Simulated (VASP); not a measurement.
# WSe2 (Fm-3m) in VASP: single point with HSE06

Aim: the single point of WSe2 with HSE06.

All numbers are computed with VASP 6.6.1; they aren't measurements. Logs are shortened: lines on timing, memory, paths and dates and some standing lists are left out, and cuts for length are marked.

### Step 1. The cell of the first run

It takes space group Fm-3m (No. 225, cubic). The conventional cell has a = 6.185 Å, b = 6.185 Å, c = 6.185 Å, α = 90.00°, β = 90.00°, γ = 90.00°. Within 3.5 Å of W (site symmetry m-3m) lie 8 Se at 2.68 Å. Within 3.5 Å of Se (site symmetry -43m) lie 4 W at 2.68 Å and 6 Se at 3.09 Å.

### Step 2. Single point, HSE06

Contents of POSCAR:

```
WSe2
1.0
    0.0000000000      3.0924832564      3.0924832564
    3.0924832564      0.0000000000      3.0924832564
    3.0924832564      3.0924832564      0.0000000000
W Se
1 2
Direct
    0.0000000000      0.0000000000      0.0000000000
    0.2500000000      0.2500000000      0.2500000000
    0.7500000000      0.7500000000      0.7500000000
```

Contents of INCAR.step1:

```
SYSTEM = WSe2
PREC = Accurate
ENCUT = 450
EDIFF = 1E-5
ISMEAR = -1
SIGMA = 0.02
LREAL = .False.
LASPH = .True.
NELM = 120
ALGO = Normal
ISIF = 2
LWAVE = .True.
LCHARG = .False.
GGA = PE
NBANDS = 20
GGA_COMPAT = .False.
KPAR = 8
```

Contents of INCAR.step2:

```
SYSTEM = WSe2
PREC = Accurate
ENCUT = 450
EDIFF = 1E-6
ISMEAR = -1
SIGMA = 0.02
LREAL = .False.
LASPH = .True.
NELM = 120
ALGO = Normal
ISIF = 2
LWAVE = .False.
LCHARG = .False.
GGA = PE
LHFCALC = .True.
HFSCREEN = 0.2079
PRECFOCK = Normal
ISTART = 1
NBANDS = 20
GGA_COMPAT = .False.
KPAR = 8
```

Contents of KPOINTS:

```
Automatic mesh
0
Gamma
  4 4 4
  0 0 0
```

Potentials or basis: VASP PAW PBE potentials, release 64 (W_sv, Se).

Run with:

```sh
cat potpaw_PBE.64/W_sv/POTCAR potpaw_PBE.64/Se/POTCAR > POTCAR
cp INCAR.step1 INCAR
mpirun -np 8 vasp_std > vasp.out
cp INCAR.step2 INCAR
mpirun -np 8 vasp_std > vasp.out
```

OUTCAR:

```text
SYSTEM = WSe2
   PREC = Accurate
   ENCUT = 450
   EDIFF = 1E-6
   ISMEAR = -1
   LREAL = .False.
   LASPH = .True.
   NELM = 120
   ISIF = 2
   GGA = PE
   LHFCALC = .True.
   HFSCREEN = 0.2079
   PRECFOCK = Normal
   ISTART = 1

 ion  position               nearest neighbor table
   1  0.000  0.000  0.000-   2 2.68   3 2.68   3 2.68   3 2.68   3 2.68   2 2.68   2 2.68   2 2.68

   2  0.250  0.250  0.250-   1 2.68   1 2.68   1 2.68   1 2.68
   3  0.750  0.750  0.750-   1 2.68   1 2.68   1 2.68   1 2.68

  LATTYP: Found a face centered cubic cell.
 ALAT       =     6.1849665128

  Lattice vectors:

 A1 = (   0.0000000000,   3.0924832564,   3.0924832564)
 A2 = (   3.0924832564,   0.0000000000,   3.0924832564)
 A3 = (   3.0924832564,   3.0924832564,   0.0000000000)

Analysis of symmetry for initial positions (statically):
=====================================================================
 Subroutine PRICEL returns:
 Original cell was already a primitive cell.

 Routine SETGRP: Setting up the symmetry group for a
 face centered cubic supercell.

 Subroutine GETGRP returns: Found 48 space group operations
 (whereof 48 operations were pure point group operations)
 out of a pool of 48 trial point group operations.

The static configuration has the point symmetry O_h .

Analysis of symmetry for dynamics (positions and initial velocities):
=====================================================================
 Subroutine PRICEL returns:
 Original cell was already a primitive cell.

 Routine SETGRP: Setting up the symmetry group for a
 face centered cubic supercell.

 Subroutine GETGRP returns: Found 48 space group operations
 (whereof 48 operations were pure point group operations)
 out of a pool of 48 trial point group operations.

The dynamic configuration has the point symmetry O_h .

 Subroutine INISYM returns: Found 48 space group operations
 (whereof 48 operations are pure point group operations),
 and found     1 'primitive' translations

----------------------------------------------------------------------------------------

                                     Primitive cell

  volume of cell :      59.1496

  direct lattice vectors                    reciprocal lattice vectors
     0.000000000  3.092483256  3.092483256    -0.161682363  0.161682363  0.161682363
[... 75 lines left out ...]
   IBRION =     -1    ionic relax: 0-MD 1-quasi-New 2-CG
   NFREE  =      0    steps in history (QN), initial steepest desc. (CG)
   ISIF   =      2    stress and relaxation
   ISYM   =      3    0-nonsym 1-usesym 2-fastsym
   POTIM  = 0.5000    time-step for ionic-motion
   TEBEG  =    0.0;   TEEND  =   0.0 temperature during run
   PSTRESS=    0.0 pullay stress
   NELECT =      26.0000    total number of electrons
   NUPDOWN=      -1.0000    fix difference up-down
   EMIN   =  10.00;   EMAX   =-10.00  energy-range for DOS
   EFERMI =   0.00;   METHOD = LEGACY
   ISMEAR =    -1;   SIGMA  =   0.02  broadening in eV -4-tet -1-fermi 0-gaus
   EFERMI_NEDOS =   21; number of points for ismear=-14 and -15
   IALGO  =     38    algorithm
   IMIX   =      1    mixing-type and parameters
     AMIX     =   0.40;   BMIX     =  1.00
     AMIX_MAG =   1.60;   BMIX_MAG =  1.00
  volume/ion in A,a.u.               =      19.72       133.05
  Fermi-wavevector in a.u.,A,eV,Ry     =   1.244749  2.352235 21.080881  1.549401
  Thomas-Fermi vector in A             =   2.379002
   LORBIT       =      0    0 simple, 1 ext, 2 COOP (PROOUT), +10 PAW based schemes
   GGA     = PE    functional components
   LHFCALC =     T    Hartree Fock is set to
   PRECFOCK=normal    Normal, Fast or Accurate (Low or Medium for compatibility)
   ENCUT4O =  -1.0   cutoff for four orbital integrals eV
   NKREDX  =     1    reduce k-point grid by
   NKREDY  =     1    reduce k-point grid by
   NKREDZ  =     1    reduce k-point grid by
   AEXX    =    0.2500 exact exchange contribution
   HFSCREEN=    0.2079 screening length (either q_TF or 0.3 A-1)
   HFSCREENC=   0.2079 screening length for correlation (either q_TF or 0.3 A-1)
   ENCUTFOCK=  -1.0 apply spherical cutoff to Coloumb kernel
   IVDW    =     0    specifies the selected vdW correction
   LEPSILON=     F    determine dielectric tensor
   LRPA    =     F    only Hartree local field effects (RPA)
 non-spin polarized calculation
  energy-cutoff  :      450.00
  volume of cell :       59.15
 maximum number of plane-waves:      1299
  NGX = 24; NGY = 24; NGZ = 24

 number of electron      25.9999995 magnetization

 Free energy of the ion-electron system (eV)
  ---------------------------------------------------
  ext. energy  EPLUGINS =         0.00000000
  ---------------------------------------------------
  free energy    TOTEN  =       -22.90625847 eV

  energy without entropy =      -22.89099006  energy(sigma->0) =      -22.89862427

 E-fermi :   6.5060     XC(G=0):  -9.0688

 val. band max:        6.4653512653   @ k =   0.5000   0.2500   0.0000
 cond. band min:       6.5169571982   @ k =   0.5000   0.2500   0.0000
 fundamental gap:      0.0516059329
 Fermi energy:         6.5059509015

 k-point     1 :       0.0000    0.0000    0.0000
  band No.  band energies     occupation
      1     -71.6839      2.00000
      2     -34.4261      2.00000
      3     -34.4261      2.00000
      4     -34.4261      2.00000
      5     -10.7847      2.00000
      6      -6.0516      2.00000
[... 173 lines left out ...]
     19      13.7490      0.00000
     20      16.0564      0.00000

------------------------ aborting loop because EDIFF is reached ----------------------------------------

  FORCE on cell =-STRESS in cart. coord.  units (eV):
  Direction    XX          YY          ZZ          XY          YZ          ZX
  --------------------------------------------------------------------------------------
  -------------------------------------------------------------------------------------
  Total       -1.3993833     -1.3993833     -1.3993833     -0.0000000     -0.0000000     -0.0000000
  in kB      -37.9048875    -37.9048875    -37.9048875     -0.0000000     -0.0000000     -0.0000000
  external PRESSURE =     -37.9048875 kB  Pullay stress =       0.0000000 kB

 VOLUME and BASIS-vectors are now :
 -----------------------------------------------------------------------------
  energy-cutoff  :      450.00
  volume of cell :       59.15
      direct lattice vectors                 reciprocal lattice vectors
     0.000000000  3.092483256  3.092483256    -0.161682363  0.161682363  0.161682363
     3.092483256  0.000000000  3.092483256     0.161682363 -0.161682363  0.161682363
     3.092483256  3.092483256  0.000000000     0.161682363  0.161682363 -0.161682363

 POSITION                                       TOTAL-FORCE (eV/Angst)
 -----------------------------------------------------------------------------------
      0.00000      0.00000      0.00000        -0.000000     -0.000000     -0.000000
      1.54624      1.54624      1.54624        -0.000000     -0.000000     -0.000000
      4.63872      4.63872      4.63872         0.000000      0.000000      0.000000
 -----------------------------------------------------------------------------------
    total drift:                               -0.000000     -0.000000     -0.000000

  FREE ENERGIE OF THE ION-ELECTRON SYSTEM (eV)
  ---------------------------------------------------
  free  energy   TOTEN  =       -22.9062584681 eV

  energy  without entropy=      -22.8909900628  energy(sigma->0) =      -22.89862427
```

Run time: 3.4 min. Hardware: 8 MPI ranks of Intel Xeon Platinum 8259CL at 2.50GHz (Skylake/Cascade Lake), shared host; peak memory 0.28 GiB.

Results:

```yaml
Free_energy: -22.9063 eV
Pressure: -3.8 GPa
Band_gap_on_the_k_mesh: zero (bands 13 and 14 overlap by 1.08 eV)
```

Caveat: the k points lie up to 0.44 Å⁻¹ apart, too coarse for converged energies and pressures of a metal; the structure was generated, so it needn't be the stable form of WSe2; the PAW data sets were made with another functional, which shifts forces and pressure a little; spin-orbit coupling is left out, which moves the levels of the heavy elements.

The gap in the log of VASP goes by the Fermi energy; the results here count the filled bands.